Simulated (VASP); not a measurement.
# Fe (Fmmm) in VASP: single point with PBEsol

Aim: the single point of Fe with PBEsol.

Everything below comes from runs of VASP 6.6.1. Logs are shortened: lines on timing, memory, paths and dates and some standing lists are left out, and cuts for length are marked.

## Step 1: The cell of the first run

It takes space group Fmmm (No. 69, orthorhombic). Conventional cell: a = 2.997 Å, b = 3.883 Å, c = 3.930 Å, α = 90.00°, β = 90.00°, γ = 90.00°. Within 3.2 Å of Fe (site symmetry mmm) lie 14 Fe at 2.45 to 3.00 Å.

## Step 2: Single point, PBEsol

Input file INCAR:

```
PREC = Accurate
ENCUT = 520
EDIFF = 1E-7
ISMEAR = -1
SIGMA = 0.15
LREAL = False
LASPH = True
NELM = 80
ALGO = Normal
ISIF = 2
LWAVE = False
LCHARG = False
GGA = PS
NBANDS = 15
```

Input file KPOINTS:

```
regular mesh
0
Gamma
  13 13 7
```

Input file POSCAR:

```
Fe
1.0
    0.0000000000      1.9417400000      1.9651050000
    1.4984400000      0.0000000000      1.9651050000
    2.9968790000      3.8834790000      0.0000000000
Fe
2
Direct
    0.0000000000      0.0000000000      0.0000000000
    0.0000000000      0.0000000000      0.5000000000
```

Potentials or basis: VASP PAW PBE potentials, release 64 (Fe).

Command:

```sh
> cat potpaw_PBE.64/Fe/POTCAR > POTCAR
> mpirun -np 1 vasp_std > vasp.out
```

OUTCAR:

```text
PREC = Accurate
   ENCUT = 520
   EDIFF = 1E-7
   ISMEAR = -1
   LREAL = False
   LASPH = True
   NELM = 80
   ISIF = 2
   GGA = PS

 ion  position               nearest neighbor table
   1  0.000  0.000  0.000-   2 2.45   2 2.45   2 2.47   2 2.47   2 2.76   2 2.76   2 3.00   2 3.00

   2  0.000  0.000  0.500-   1 2.45   1 2.45   1 2.47   1 2.47   1 2.76   1 2.76   1 3.00   1 3.00

  Warning from LATTYP: Got some problem with cell dimensions!
  Tried to take original basis but could not verify dimensions!
  LATTYP: Found a triclinic cell.
 ALAT       =     2.4526876404
 B/A-ratio  =     1.1263586730
 C/A-ratio  =     1.6618252059
 COS(alpha) =     0.0081068973
 COS(beta)  =     0.0720507011
 COS(gamma) =     0.5564433567

  Lattice vectors:

 A1 = (   1.4984400000,  -1.9417400000,   0.0000000000)
 A2 = (   0.0000000000,  -1.9417400000,  -1.9651050000)
 A3 = (   2.9968790000,   1.9417390000,  -1.9651050000)

Analysis of symmetry for initial positions (statically):
=====================================================================
 Subroutine PRICEL returns following result:

  LATTYP: Found a face centered orthorhombic cell.
 ALAT       =     2.9968795000
 B/A-ratio  =     1.2958410573
 C/A-ratio  =     1.3114341100

  Lattice vectors:

 A1 = (   0.0000000000,   1.9417400000,   1.9651050000)
 A2 = (   1.4984400000,   0.0000000000,   1.9651050000)
 A3 = (   1.4984395000,   1.9417395000,   0.0000000000)

   2 primitive cells build up your supercell.

 Routine SETGRP: Setting up the symmetry group for a
 triclinic supercell.

 Subroutine GETGRP returns: Found  2 space group operations
 (whereof  2 operations were pure point group operations)
 out of a pool of  2 trial point group operations.

The static configuration has the point symmetry S_2 .

Analysis of symmetry for dynamics (positions and initial velocities):
=====================================================================
 Subroutine PRICEL returns following result:

  LATTYP: Found a face centered orthorhombic cell.
 ALAT       =     2.9968795000
 B/A-ratio  =     1.2958410573
 C/A-ratio  =     1.3114341100

  Lattice vectors:

 A1 = (   0.0000000000,   1.9417400000,   1.9651050000)
 A2 = (   1.4984400000,   0.0000000000,   1.9651050000)
 A3 = (   1.4984395000,   1.9417395000,   0.0000000000)

[... 111 lines left out ...]
   IBRION =     -1    ionic relax: 0-MD 1-quasi-New 2-CG
   NFREE  =      0    steps in history (QN), initial steepest desc. (CG)
   ISIF   =      2    stress and relaxation
   ISYM   =      2    0-nonsym 1-usesym 2-fastsym
   POTIM  = 0.5000    time-step for ionic-motion
   TEBEG  =    0.0;   TEEND  =   0.0 temperature during run
   PSTRESS=    0.0 pullay stress
   NELECT =      16.0000    total number of electrons
   NUPDOWN=      -1.0000    fix difference up-down
   EMIN   =  10.00;   EMAX   =-10.00  energy-range for DOS
   EFERMI =   0.00;   METHOD = LEGACY
   ISMEAR =    -1;   SIGMA  =   0.15  broadening in eV -4-tet -1-fermi 0-gaus
   EFERMI_NEDOS =   21; number of points for ismear=-14 and -15
   IALGO  =     38    algorithm
   IMIX   =      4    mixing-type and parameters
     AMIX     =   0.40;   BMIX     =  1.00
     AMIX_MAG =   1.60;   BMIX_MAG =  1.00
  volume/ion in A,a.u.               =      11.44        77.17
  Fermi-wavevector in a.u.,A,eV,Ry     =   1.453303  2.746344 28.736720  2.112089
  Thomas-Fermi vector in A             =   2.570585
   LORBIT       =      0    0 simple, 1 ext, 2 COOP (PROOUT), +10 PAW based schemes
   GGA     = PS    functional components
   LHFCALC =     F    Hartree Fock is set to
   AEXX    =    0.0000 exact exchange contribution
   IVDW    =     0    specifies the selected vdW correction
   LEPSILON=     F    determine dielectric tensor
   LRPA    =     F    only Hartree local field effects (RPA)
 non-spin polarized calculation
  energy-cutoff  :      520.00
  volume of cell :       22.87
 maximum number of plane-waves:       637
 NGX is ok and might be reduce to    24
   NGX = 11   NGY =  9   NGZ = 19

 number of electron      15.9999999 magnetization

 Free energy of the ion-electron system (eV)
  ---------------------------------------------------
  ext. energy  EPLUGINS =         0.00000000
  ---------------------------------------------------
  free energy    TOTEN  =       -17.09399165 eV

  energy without entropy =      -16.64903610  energy(sigma->0) =      -16.87151387

 E-fermi :   5.6208     XC(G=0): -13.2834

 val. band max:        5.6204284619   @ k =  -0.4615  -0.4615   0.4286
 cond. band min:       5.6216879154   @ k =  -0.3077   0.3846   0.2857
 fundamental gap:      0.0012594535
 Fermi energy:         5.6207787993

 k-point     1 :       0.0000    0.0000    0.0000
  band No.  band energies     occupation
      1      -2.7757      2.00000
      2       1.2311      2.00000
      3       3.1382      2.00000
      4       3.8873      1.99998
      5       4.0015      1.99996
      6       4.3966      1.99943
      7       5.2535      1.84095
      8       5.3180      1.76545
      9       5.8082      0.44550
     10       5.8959      0.27554
     11       5.9175      0.24300
     12       6.7973      0.00078
     13      13.1392      0.00000
     14      24.4859      0.00000
[... 401 lines left out ...]
      2       1.9081      2.00000
      3       3.0484      2.00000
      4       3.4330      2.00000
      5       3.4429      2.00000
      6       4.0036      1.99996
      7       4.9540      1.97681
      8       5.3984      1.62999
      9       5.4871      1.41834
     10       5.7264      0.66182
     11       5.7334      0.64118
     12       8.2198      0.00000
     13      16.1792      0.00000
     14      19.9014      0.00000
     15      23.5465      0.00000

 [... further k-points ...]

------------------------ aborting loop because EDIFF is reached ----------------------------------------

  FORCE on cell =-STRESS in cart. coord.  units (eV):
  Direction    XX          YY          ZZ          XY          YZ          ZX
  --------------------------------------------------------------------------------------
  -------------------------------------------------------------------------------------
  Total       -2.3259672     -4.4309063     -4.7720487     -0.0019793      0.0014441     -0.0006670
  in kB     -162.9439010   -310.4038460   -334.3023182     -0.1386608      0.1011666     -0.0467273
  external PRESSURE =    -269.2166884 kB  Pullay stress =       0.0000000 kB

 VOLUME and BASIS-vectors are now :
 -----------------------------------------------------------------------------
  energy-cutoff  :      520.00
  volume of cell :       22.87
      direct lattice vectors                 reciprocal lattice vectors
     0.000000000  1.941740000  1.965105000    -0.333680374  0.257500994  0.254439340
     1.498440000  0.000000000  1.965105000     0.333680374 -0.257500994  0.254439321
     2.996879000  3.883479000  0.000000000     0.166840230  0.128750540 -0.127219703

 POSITION                                       TOTAL-FORCE (eV/Angst)
 -----------------------------------------------------------------------------------
      0.00000      0.00000      0.00000         0.000000     -0.000000      0.000000
      1.49844      1.94174      0.00000        -0.000000      0.000000     -0.000000
 -----------------------------------------------------------------------------------
    total drift:                                0.000000      0.000000     -0.000000

  FREE ENERGIE OF THE ION-ELECTRON SYSTEM (eV)
  ---------------------------------------------------
  free  energy   TOTEN  =       -17.0939916480 eV

  energy  without entropy=      -16.6490360992  energy(sigma->0) =      -16.87151387
```

It took 4.1 min on 1 thread of Intel Xeon 8259CL, shared host; peak memory 0.29 GiB.

What came out:

| Property | Result |
| --- | --- |
| Free energy | -17.0940 eV |
| Pressure | -26.9 GPa |
| Band gap on the k mesh | zero (bands 8 and 9 overlap by 1.60 eV) |

Levels at points of the mesh, in eV from the Fermi level:
| k point | band 4 | band 5 | band 6 | band 7 | band 8 | band 9 | band 10 | band 11 | band 12 | band 13 |
| --- | --- | --- | --- | --- | --- | --- | --- | --- | --- | --- |
| (0.00, 0.00, 0.00) | -1.73 | -1.62 | -1.22 | -0.37 | -0.30 | 0.19 | 0.28 | 0.30 | 1.18 | 7.52 |

Caveat: the cell stands under tension; the PAW data sets were made with another functional, which shifts forces and pressure a little; the run has no spin polarisation.
